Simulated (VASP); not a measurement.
# Ba2Al3C (P6/mmm) in VASP: a series of runs, part 2 of 2

VASP 6.6.1. Earlier steps stand in the parts before.

### Step 5. Single point, r2SCAN, collinear spin

This run uses another cell than the first one, of 20.96 Å³/atom.

Input file POSCAR:

```
Ba2Al3C
1.0
    6.2008950717      0.0000000000      0.0000000000
   -3.1004475359      5.3701326583      0.0000000000
    0.0000000000      0.0000000000      3.7758358937
Ba Al C
2 3 1
Direct
    0.3333333333      0.6666666667      0.0000000000
    0.6666666667      0.3333333333      0.0000000000
    0.5000000000      0.0000000000      0.5000000000
    0.5000000000      0.5000000000      0.5000000000
    0.0000000000      0.5000000000      0.5000000000
    0.0000000000      0.0000000000      0.0000000000
```

Input file INCAR.step1:

```
  PREC = Accurate
  ENCUT = 660
  ISMEAR = 0
  SIGMA = 0.1
  LREAL = False
  LASPH = True
  NELM = 200
  ISPIN = 2
  MAGMOM = 0 0 0 0 0 1
  NBANDS = 30
  GGA = PE
  ALGO = Normal
  EDIFF = 1E-5
  LWAVE = True
  LCHARG = False
  GGA_COMPAT = False
```

Input file INCAR.step2:

```
  PREC = Accurate
  ENCUT = 660
  EDIFF = 1E-6
  ISMEAR = 0
  SIGMA = 0.1
  LREAL = False
  LASPH = True
  NELM = 200
  ALGO = Normal
  ISIF = 2
  LWAVE = False
  LCHARG = True
  ISPIN = 2
  MAGMOM = 0 0 0 0 0 1
  LORBIT = 11
  METAGGA = R2SCAN
  LMIXTAU = True
  LELF = True
  LVHAR = True
  NBANDS = 30
  ISTART = 1
  GGA_COMPAT = False
```

Input file KPOINTS:

```
Automatic mesh
0
Gamma
  3 3 6
```

Potentials or basis: VASP PAW PBE potentials, release 64 (Ba_sv, Al, C).

Launch:

```sh
> cat potpaw_PBE.64/Ba_sv/POTCAR potpaw_PBE.64/Al/POTCAR potpaw_PBE.64/C/POTCAR > POTCAR
> cp INCAR.step1 INCAR
> mpirun -np 1 vasp_std > vasp.out
> cp INCAR.step2 INCAR
> mpirun -np 1 vasp_std > vasp.out
```

OUTCAR:

```text
PREC = Accurate
   ENCUT = 660
   EDIFF = 1E-6
   ISMEAR = 0
   LREAL = False
   LASPH = True
   NELM = 200
   ISIF = 2
   ISPIN = 2
   LORBIT = 11
   METAGGA = R2SCAN
   ISTART = 1

 ion  position               nearest neighbor table
   1  0.333  0.667  0.000-   5 2.60   5 2.60   3 2.60   3 2.60   4 2.60   4 2.60   2 3.58   2 3.58
                             2 3.58
   2  0.667  0.333  0.000-   5 2.60   5 2.60   3 2.60   3 2.60   4 2.60   4 2.60   1 3.58   1 3.58
                             1 3.58
   3  0.500  0.000  0.500-   1 2.60   2 2.60   1 2.60   2 2.60   5 3.10   5 3.10   4 3.10   4 3.10

   4  0.500  0.500  0.500-   1 2.60   2 2.60   1 2.60   2 2.60   5 3.10   5 3.10   3 3.10   3 3.10

   5  0.000  0.500  0.500-   1 2.60   2 2.60   1 2.60   2 2.60   3 3.10   3 3.10   4 3.10   4 3.10

   6  0.000  0.000  0.000-

  LATTYP: Found a hexagonal cell.
 ALAT       =     6.2008950717
 C/A-ratio  =     0.6089178820

  Lattice vectors:

 A1 = (   6.2008950717,   0.0000000000,   0.0000000000)
 A2 = (  -3.1004475359,   5.3701326583,   0.0000000000)
 A3 = (   0.0000000000,   0.0000000000,   3.7758358937)

Analysis of symmetry for initial positions (statically):
[... 948 lines left out ...]
  Total       13.3568825     13.3568825     50.5332414     -0.0000000     -0.0000000      0.0000000
  in kB      170.2014211    170.2014211    643.9249180     -0.0000000     -0.0000000      0.0000000
  external PRESSURE =     328.1092534 kB  Pullay stress =       0.0000000 kB

 VOLUME and BASIS-vectors are now :
 -----------------------------------------------------------------------------
  energy-cutoff  :      660.00
  volume of cell :      125.73
      direct lattice vectors                 reciprocal lattice vectors
     6.200895072  0.000000000  0.000000000     0.161267041  0.093107570  0.000000000
    -3.100447536  5.370132658  0.000000000     0.000000000  0.186215139  0.000000000
     0.000000000  0.000000000  3.775835894     0.000000000  0.000000000  0.264842019

 POSITION                                       TOTAL-FORCE (eV/Angst)
 -----------------------------------------------------------------------------------
     -0.00000      3.58009      0.00000         0.000000      0.000000     -0.000000
      3.10045      1.79004      0.00000        -0.000000     -0.000000      0.000000
      3.10045      0.00000      1.88792         0.000000      0.000000      0.000000
      1.55022      2.68507      1.88792         0.000000      0.000000      0.000000
     -1.55022      2.68507      1.88792         0.000000      0.000000      0.000000
      0.00000      0.00000      0.00000         0.000000      0.000000      0.000000
 -----------------------------------------------------------------------------------
    total drift:                                0.000000      0.000000     -0.000000

  FREE ENERGIE OF THE ION-ELECTRON SYSTEM (eV)
  ---------------------------------------------------
  free  energy   TOTEN  =       -62.7541189867 eV

  energy  without entropy=      -62.7392310461  energy(sigma->0) =      -62.74667502

 total charge

# of ion       s       p       d       tot
------------------------------------------
    1        2.106   5.411   1.433   8.951
    2        2.106   5.411   1.433   8.951
    3        0.608   0.340   0.000   0.948
    4        0.608   0.340   0.000   0.948
    5        0.608   0.340   0.000   0.948
    6        1.027   0.946   0.000   1.972
--------------------------------------------------
tot          7.063  12.789   2.867  22.718

 magnetization (x)

# of ion       s       p       d       tot
------------------------------------------
    1       -0.000   0.000  -0.001  -0.001
    2       -0.000   0.000  -0.001  -0.001
    3       -0.000  -0.000   0.000  -0.000
    4       -0.000  -0.000   0.000  -0.000
    5       -0.000  -0.000   0.000  -0.000
    6        0.000   0.002   0.000   0.002
--------------------------------------------------
tot         -0.000   0.001  -0.003  -0.002
```

OUTCAR.step1:

```text
PREC = Accurate
   ENCUT = 660
   ISMEAR = 0
   LREAL = False
   LASPH = True
[... 994 lines left out ...]
      3.10045      0.00000      1.88792        -0.000000      0.000000      0.000000
      1.55022      2.68507      1.88792        -0.000000      0.000000      0.000000
     -1.55022      2.68507      1.88792        -0.000000      0.000000      0.000000
      0.00000      0.00000      0.00000        -0.000000      0.000000      0.000000
 -----------------------------------------------------------------------------------
    total drift:                                0.000000      0.000000     -0.000000

  FREE ENERGIE OF THE ION-ELECTRON SYSTEM (eV)
  ---------------------------------------------------
  free  energy   TOTEN  =        -4.9607037392 eV

  energy  without entropy=       -4.9445554805  energy(sigma->0) =       -4.95262961
```

OSZICAR.step1:

```text
N       E                     dE             d eps       ncg     rms          rms(c)
DAV:   1     0.191576163525E+03    0.19158E+03   -0.15623E+04  1440   0.115E+03
DAV:   2     0.520289506606E+01   -0.18637E+03   -0.17524E+03  2000   0.197E+02
DAV:   3    -0.735447942255E+01   -0.12557E+02   -0.12136E+02  1988   0.463E+01
DAV:   4    -0.773766099871E+01   -0.38318E+00   -0.38221E+00  2024   0.701E+00
DAV:   5    -0.774495357219E+01   -0.72926E-02   -0.72915E-02  1940   0.933E-01    0.243E+01
DAV:   6    -0.985759240610E+01   -0.21126E+01   -0.19262E+01  1724   0.874E+00    0.163E+01
DAV:   7    -0.549838250034E+01    0.43592E+01   -0.74034E+00  1874   0.979E+00    0.127E+01
DAV:   8    -0.497737504518E+01    0.52101E+00   -0.16385E+00  1730   0.428E+00    0.136E+00
DAV:   9    -0.496540982026E+01    0.11965E-01   -0.17896E-01  1620   0.150E+00    0.900E-01
DAV:  10    -0.496167437676E+01    0.37354E-02   -0.21735E-02  1712   0.585E-01    0.355E-01
DAV:  11    -0.496087860868E+01    0.79577E-03   -0.35040E-03  1794   0.268E-01    0.165E-01
DAV:  12    -0.496066601251E+01    0.21260E-03   -0.40397E-04  1724   0.853E-02    0.671E-02
DAV:  13    -0.496069594807E+01   -0.29936E-04   -0.94136E-05  1638   0.494E-02    0.268E-02
DAV:  14    -0.496070373923E+01   -0.77912E-05   -0.21394E-05  1386   0.228E-02
   1 F= -.49607037E+01 E0= -.49526296E+01  d E =-.161483E-01  mag=     0.0013
```

Run time: 12 min. Hardware: 1 thread of Intel Xeon 8259CL, shared host; peak memory 0.47 GiB.

Results:

* Free energy: -62.7541 eV
* Pressure: 32.8 GPa
* Net moment: 0.00 μB per cell
* Valence electrons inside the program's atomic spheres: Ba 8.95; Al 0.95; C 1.97

Caveat: the k points lie up to 0.39 Å⁻¹ apart; the PAW data sets were made with another functional, which shifts forces and pressure a little; spin-orbit coupling is left out, which moves the levels of the heavy elements.

### Step 6. Single point, r2SCAN, collinear spin

This run uses another cell than the first one, of 20.99 Å³/atom.

Edit POSCAR of step 5 so:

```diff
@@ -2,5 +2,5 @@
 1.0
-    6.2008950717      0.0000000000      0.0000000000
-   -3.1004475359      5.3701326583      0.0000000000
-    0.0000000000      0.0000000000      3.7758358937
+    6.1478902374      0.0000000000      0.0000000000
+   -3.0739451187      5.3242291252      0.0000000000
+    0.0000000000      0.0000000000      3.8470147142
 Ba Al C
```

Input file INCAR.step1:

```
ALGO     = Normal         # electronic algorithm
EDIFF    = 1E-5           # SCF threshold, eV
ENCUT    = 660            # plane-wave cutoff, eV
GGA      = PE             # functional
GGA_COMPAT= F            
ISMEAR   = 0              # smearing method
ISPIN    = 2              # spin polarisation
LASPH    = T              # aspherical terms in the spheres
LCHARG   = F              # write CHGCAR
LREAL    = F              # projectors in reciprocal space
LWAVE    = T              # write WAVECAR
MAGMOM   = 0 0 0 0 0 1    # initial moments
NBANDS   = 30             # bands
NELM     = 200            # most SCF steps
PREC     = Accurate       # precision mode
SIGMA    = 0.1            # smearing width, eV
```

Input file INCAR.step2:

```
ALGO     = Normal         # electronic algorithm
EDIFF    = 1E-6           # SCF threshold, eV
ENCUT    = 660            # plane-wave cutoff, eV
GGA_COMPAT= F            
ISIF     = 2              # what is computed and relaxed
ISMEAR   = 0              # smearing method
ISPIN    = 2              # spin polarisation
ISTART   = 1            
LASPH    = T              # aspherical terms in the spheres
LCHARG   = F              # write CHGCAR
LMIXTAU  = T            
LORBIT   = 11             # projections on sites
LREAL    = F              # projectors in reciprocal space
LWAVE    = F              # write WAVECAR
MAGMOM   = 0 0 0 0 0 1    # initial moments
METAGGA  = R2SCAN         # meta-GGA
NBANDS   = 30             # bands
NELM     = 200            # most SCF steps
PREC     = Accurate       # precision mode
SIGMA    = 0.1            # smearing width, eV
```

Input file KPOINTS:

```
k-points
0
Gamma
  3 3 6
```

Potentials or basis: VASP PAW PBE potentials, release 64 (Ba_sv, Al, C).

Launch:

```sh
> cat potpaw_PBE.64/Ba_sv/POTCAR potpaw_PBE.64/Al/POTCAR potpaw_PBE.64/C/POTCAR > POTCAR
> cp INCAR.step1 INCAR
> mpirun -np 1 vasp_std > vasp.out
> cp INCAR.step2 INCAR
> mpirun -np 1 vasp_std > vasp.out
```

Wall time 15 min (1 thread of Intel Xeon 8259CL, shared host); peak memory 0.47 GiB.

The run converged. Its results:

| Property | Result |
| --- | --- |
| Free energy | -63.5077 eV |
| Pressure | 31.7 GPa |
| Net moment | 0.00 μB per cell |
| Valence electrons inside the program's atomic spheres | Ba 8.91; Al 0.95; C 1.98 |

Stress tensor (GPa, compression positive):
```
14.00  0.00  0.00
 0.00 14.00  0.00
 0.00  0.00 67.24
```

Levels at points of the mesh, in eV from the Fermi level:
Spin up:
```
           k point  band 12  band 13  band 14  band 15  band 16  band 17  band 18  band 19  band 20  band 21
(0.00, 0.00, 0.00)    -2.09    -2.09    -0.81    -0.81    -0.31    -0.20    -0.20     0.92     2.18     2.18
(0.00, 0.00, 0.50)    -2.64    -2.02    -2.02    -0.72    -0.72     0.00     0.70     1.90     1.90     2.99
```
Spin down:
```
           k point  band 13  band 14  band 15  band 16  band 17  band 18  band 19  band 20
(0.00, 0.00, 0.00)    -2.09    -0.81    -0.81    -0.31    -0.20    -0.20     0.92     2.18
(0.00, 0.00, 0.50)    -2.02    -2.02    -0.72    -0.72     0.00     0.70     1.90     1.90
```

Caveat: the k points lie up to 0.39 Å⁻¹ apart; the PAW data sets were made with another functional, which shifts forces and pressure a little; spin-orbit coupling is left out, which moves the levels of the heavy elements.

### Step 7. Summary

```tsv
spin	cell	k mesh	cutoff (eV)	gap on the mesh (eV)	pressure (GPa)	moment (μB)
off	a = 5.394, b = 5.394, c = 6.744 Å, angles 90.0, 90.0, 120.0°, 6 atoms	12 × 12 × 6	520	none	0.6	-
off	a = 6.148, b = 6.148, c = 3.847 Å, angles 90.0, 90.0, 120.0°, 6 atoms	3 × 3 × 6	660	none	31.8	-
off	a = 5.386, b = 5.386, c = 6.773 Å, angles 90.0, 90.0, 120.0°, 6 atoms	6 × 6 × 4	660	none	0.6	-
collinear	a = 6.201, b = 6.201, c = 3.776 Å, angles 90.0, 90.0, 120.0°, 6 atoms	3 × 3 × 6	660	none	32.8	0.00
collinear	a = 6.148, b = 6.148, c = 3.847 Å, angles 90.0, 90.0, 120.0°, 6 atoms	3 × 3 × 6	660	none	31.7	0.00
```

Alike in all rows: task single point; level r2SCAN; potentials or basis VASP PAW PBE potentials, release 64 (Ba_sv, Al, C); smearing gaussian 0.1 eV.

Caveats: some runs use coarse meshes; the PAW data sets were made with another functional, which shifts forces and pressure a little; spin-orbit coupling is left out, which moves the levels of the heavy elements.

Absolute energies hang on the potentials; compare differences alone.
